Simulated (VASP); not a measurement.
# Ta3N (P3m1) in VASP: a series of runs

The runs below take Ta3N through single point, with PBE.

Program: VASP 6.6.1. These are calculated values, not measurements. Logs are shortened: lines on timing, memory, paths and dates and some standing lists are left out, and cuts for length are marked.

## Step 1: The cell of the first run

The structure is trigonal, space group P3m1 (No. 156). The conventional cell has a = 3.022 Å, b = 3.022 Å, c = 7.558 Å, α = 90.00°, β = 90.00°, γ = 120.00°. Within 4.0 Å of Ta (site symmetry 3m) lie 12 Ta at 3.02 to 3.40 Å and 2 N at 3.78 Å. Within 2.6 Å of Ta (site symmetry 3m) lie 3 N at 1.95 Å. Within 2.9 Å of Ta (site symmetry 3m) lie 3 N at 2.18 Å and 3 Ta at 2.79 Å. Within 2.6 Å of N (site symmetry 3m) lie 6 Ta at 1.95 to 2.18 Å.

## Step 2: Single point, PBE (atom 2 (Ta) moved -0.450 Å along Cartesian [0 0 1])

File INCAR:

```
SYSTEM = Ta3N
ALGO = Normal ; EDIFF = 1E-6
ENCUT = 520 ; GGA = PE
ISIF = 2 ; ISMEAR = 0
LASPH = .True. ; LCHARG = .False.
LREAL = .False. ; LWAVE = .False.
NBANDS = 27 ; NELM = 80
PREC = Accurate ; SIGMA = 0.15
```

File KPOINTS:

```
k-points
0
Gamma
  18 18 6
  0 0 0
```

File POSCAR:

```
Ta3N
1.0
    3.0217748255      0.0000000000      0.0000000000
   -1.5108874128      2.6169337634      0.0000000000
    0.0000000000      0.0000000000      7.5575881873
Ta N
3 1
Direct
    0.0000000000      0.0000000000      0.5000000000
    0.3333333333      0.6666666667      0.1140522497
    0.6666666667      0.3333333333      0.8264049453
    0.0000000000      0.0000000000      0.0000000000
```

Potentials or basis: VASP PAW PBE potentials, release 64 (Ta_pv, N).

Started as:

```console
$ cat potpaw_PBE.64/Ta_pv/POTCAR potpaw_PBE.64/N/POTCAR > POTCAR
$ mpirun -np 1 vasp_std > vasp.out
```

OUTCAR:

```text
SYSTEM = Ta3N
   EDIFF = 1E-6
   ENCUT = 520
   GGA = PE
   ISIF = 2
   ISMEAR = 0
   LASPH = .True.
   LREAL = .False.
   NELM = 80
   PREC = Accurate

 ion  position               nearest neighbor table
   1  0.000  0.000  0.500-   3 3.02   3 3.02   3 3.02   2 3.40   2 3.40   2 3.40
   2  0.333  0.667  0.114-   4 1.95   4 1.95   4 1.95   3 2.79   3 2.79   3 2.79   1 3.40   1 3.40
                             1 3.40
   3  0.667  0.333  0.826-   4 2.18   4 2.18   4 2.18   2 2.79   2 2.79   2 2.79   1 3.02   1 3.02
                             1 3.02
   4  0.000  0.000  0.000-   2 1.95   2 1.95   2 1.95   3 2.18   3 2.18   3 2.18

  LATTYP: Found a hexagonal cell.
 ALAT       =     3.0217748255
 C/A-ratio  =     2.5010428055

  Lattice vectors:

 A1 = (   3.0217748255,   0.0000000000,   0.0000000000)
 A2 = (  -1.5108874128,   2.6169337634,   0.0000000000)
 A3 = (   0.0000000000,   0.0000000000,   7.5575881873)

Analysis of symmetry for initial positions (statically):
=====================================================================
 Subroutine PRICEL returns:
 Original cell was already a primitive cell.

 Routine SETGRP: Setting up the symmetry group for a
 hexagonal supercell.

 Subroutine GETGRP returns: Found  6 space group operations
 (whereof  6 operations were pure point group operations)
 out of a pool of 24 trial point group operations.

The static configuration has the point symmetry C_3v.

Analysis of symmetry for dynamics (positions and initial velocities):
=====================================================================
 Subroutine PRICEL returns:
 Original cell was already a primitive cell.

 Routine SETGRP: Setting up the symmetry group for a
 hexagonal supercell.

 Subroutine GETGRP returns: Found  6 space group operations
 (whereof  6 operations were pure point group operations)
 out of a pool of 24 trial point group operations.

The dynamic configuration has the point symmetry C_3v.

 Subroutine INISYM returns: Found  6 space group operations
 (whereof  6 operations are pure point group operations),
 and found     1 'primitive' translations

----------------------------------------------------------------------------------------

                                     Primitive cell

  volume of cell :      59.7638

  direct lattice vectors                    reciprocal lattice vectors
     3.021774826  0.000000000  0.000000000     0.330931343  0.191063300  0.000000000
[... 91 lines left out ...]
   LREAL  =      F    real-space projection
   EDIFFG = 0.1E-04   stopping-criterion for IOM
   NSW    =      0    number of steps for IOM
   IBRION =     -1    ionic relax: 0-MD 1-quasi-New 2-CG
   NFREE  =      0    steps in history (QN), initial steepest desc. (CG)
   ISIF   =      2    stress and relaxation
   ISYM   =      2    0-nonsym 1-usesym 2-fastsym
   POTIM  = 0.5000    time-step for ionic-motion
   TEBEG  =    0.0;   TEEND  =   0.0 temperature during run
   PSTRESS=    0.0 pullay stress
   NELECT =      38.0000    total number of electrons
   NUPDOWN=      -1.0000    fix difference up-down
   EMIN   =  10.00;   EMAX   =-10.00  energy-range for DOS
   EFERMI =   0.00;   METHOD = LEGACY
   ISMEAR =     0;   SIGMA  =   0.15  broadening in eV -4-tet -1-fermi 0-gaus
   EFERMI_NEDOS =   21; number of points for ismear=-14 and -15
   IALGO  =     38    algorithm
   IMIX   =      4    mixing-type and parameters
     AMIX     =   0.40;   BMIX     =  1.00
     AMIX_MAG =   1.60;   BMIX_MAG =  1.00
  volume/ion in A,a.u.               =      14.94       100.83
  Fermi-wavevector in a.u.,A,eV,Ry     =   1.407743  2.660248 26.963211  1.981740
  Thomas-Fermi vector in A             =   2.529971
   LORBIT       =      0    0 simple, 1 ext, 2 COOP (PROOUT), +10 PAW based schemes
   GGA     = PE    functional components
   LHFCALC =     F    Hartree Fock is set to
   AEXX    =    0.0000 exact exchange contribution
   IVDW    =     0    specifies the selected vdW correction
   LEPSILON=     F    determine dielectric tensor
   LRPA    =     F    only Hartree local field effects (RPA)
 non-spin polarized calculation
 Gauss-broadening in eV      SIGMA  =   0.15
  energy-cutoff  :      520.00
  volume of cell :       59.76
 maximum number of plane-waves:      1636
 NGX is ok and might be reduce to    24

 number of electron      37.9999998 magnetization

 Free energy of the ion-electron system (eV)
  ---------------------------------------------------
  ext. energy  EPLUGINS =         0.00000000
  ---------------------------------------------------
  free energy    TOTEN  =       -43.92418036 eV

  energy without entropy =      -43.89589143  energy(sigma->0) =      -43.91003590

 E-fermi :   6.6457     XC(G=0): -12.5971

 val. band max:        6.6378400851   @ k =   0.1667   0.0556   0.3333
 cond. band min:       6.6498619496   @ k =   0.3889   0.0556   0.5000
 fundamental gap:      0.0120218645
 Fermi energy:         6.6456529394

 k-point     1 :       0.0000    0.0000    0.0000
  band No.  band energies     occupation
      1     -28.8995      2.00000
      2     -28.0900      2.00000
      3     -28.0900      2.00000
      4     -27.9921      2.00000
      5     -27.7440      2.00000
      6     -27.7440      2.00000
[... 709 lines left out ...]
     26      11.5826      0.00000
     27      11.8191      0.00000

 [... further k-points ...]

------------------------ aborting loop because EDIFF is reached ----------------------------------------

  FORCE on cell =-STRESS in cart. coord.  units (eV):
  Direction    XX          YY          ZZ          XY          YZ          ZX
  --------------------------------------------------------------------------------------
  -------------------------------------------------------------------------------------
  Total       10.4098075     10.4098075      5.0639476     -0.0000000      0.0000000      0.0000000
  in kB      279.0713332    279.0713332    135.7568443     -0.0000000      0.0000000      0.0000000
  external PRESSURE =     231.2998369 kB  Pullay stress =       0.0000000 kB

 VOLUME and BASIS-vectors are now :
 -----------------------------------------------------------------------------
  energy-cutoff  :      520.00
  volume of cell :       59.76
      direct lattice vectors                 reciprocal lattice vectors
     3.021774826  0.000000000  0.000000000     0.330931343  0.191063300  0.000000000
    -1.510887413  2.616933763  0.000000000     0.000000000  0.382126599  0.000000000
     0.000000000  0.000000000  7.557588187     0.000000000  0.000000000  0.132317345

 POSITION                                       TOTAL-FORCE (eV/Angst)
 -----------------------------------------------------------------------------------
      0.00000      0.00000      3.77879        -0.000000      0.000000     -1.379698
     -0.00000      1.74462      0.86196         0.000000     -0.000000      8.038949
      1.51089      0.87231      6.24563         0.000000      0.000000     -2.563444
      0.00000      0.00000      0.00000         0.000000      0.000000     -4.095807
 -----------------------------------------------------------------------------------
    total drift:                                0.000000      0.000000     -0.000332

  FREE ENERGIE OF THE ION-ELECTRON SYSTEM (eV)
  ---------------------------------------------------
  free  energy   TOTEN  =       -43.9241803620 eV

  energy  without entropy=      -43.8958914350  energy(sigma->0) =      -43.91003590
```

OSZICAR:

```text
N       E                     dE             d eps       ncg     rms          rms(c)
DAV:   1     0.350163032012E+03    0.35016E+03   -0.21250E+04 10916   0.148E+03
DAV:   2    -0.311980892321E+02   -0.38136E+03   -0.37275E+03 12455   0.432E+02
DAV:   3    -0.479676498565E+02   -0.16770E+02   -0.16440E+02 14005   0.842E+01
DAV:   4    -0.482327434452E+02   -0.26509E+00   -0.26365E+00 13546   0.104E+01
DAV:   5    -0.482359800856E+02   -0.32366E-02   -0.32328E-02 13817   0.106E+00    0.379E+01
DAV:   6    -0.447173479386E+02    0.35186E+01   -0.24025E+01 15034   0.268E+01    0.180E+01
DAV:   7    -0.451800940626E+02   -0.46275E+00   -0.21820E+01 14423   0.228E+01    0.101E+01
DAV:   8    -0.440213260142E+02    0.11588E+01   -0.13985E+01 14084   0.110E+01    0.457E+00
DAV:   9    -0.439332772527E+02    0.88049E-01   -0.93519E-01 13840   0.663E+00    0.843E-01
DAV:  10    -0.439250208137E+02    0.82564E-02   -0.88553E-02 13838   0.239E+00    0.503E-01
DAV:  11    -0.439242355084E+02    0.78531E-03   -0.88240E-03 13693   0.943E-01    0.123E-01
DAV:  12    -0.439241759421E+02    0.59566E-04   -0.98019E-04 14337   0.245E-01    0.430E-02
DAV:  13    -0.439241802427E+02   -0.43005E-05   -0.88781E-05 12634   0.675E-02    0.170E-02
DAV:  14    -0.439241803620E+02   -0.11930E-06   -0.50215E-06 12730   0.180E-02
   1 F= -.43924180E+02 E0= -.43910036E+02  d E =-.282889E-01
```

Wall time 1.9 min (1 thread of Intel Xeon 6975P-C (Granite Rapids), shared host); peak memory 0.37 GiB.

What came out:

| Property | Result |
| --- | --- |
| Free energy | -43.9242 eV |
| Pressure | 23.1 GPa |
| Largest force | 8.039 eV/Å |
| Band gap on the k mesh | zero (bands 19 and 20 overlap by 1.05 eV) |

Forces in eV/Å, atoms in the order of the input:
```
Ta   0.000  0.000 -1.380
Ta   0.000  0.000  8.039
Ta   0.000  0.000 -2.563
N    0.000  0.000 -4.096
```

Caveat: the cell differs from its parent crystal (atom 2 (Ta) moved -0.450 Å along Cartesian [0 0 1]); the stress differs along the axes, from 14 to 28 GPa; spin-orbit coupling is left out, which moves the levels of the heavy elements; forces of over 1 eV/Å act on the atoms, so gaps and moduli don't describe the material at rest.

[end of part 1 of 2]
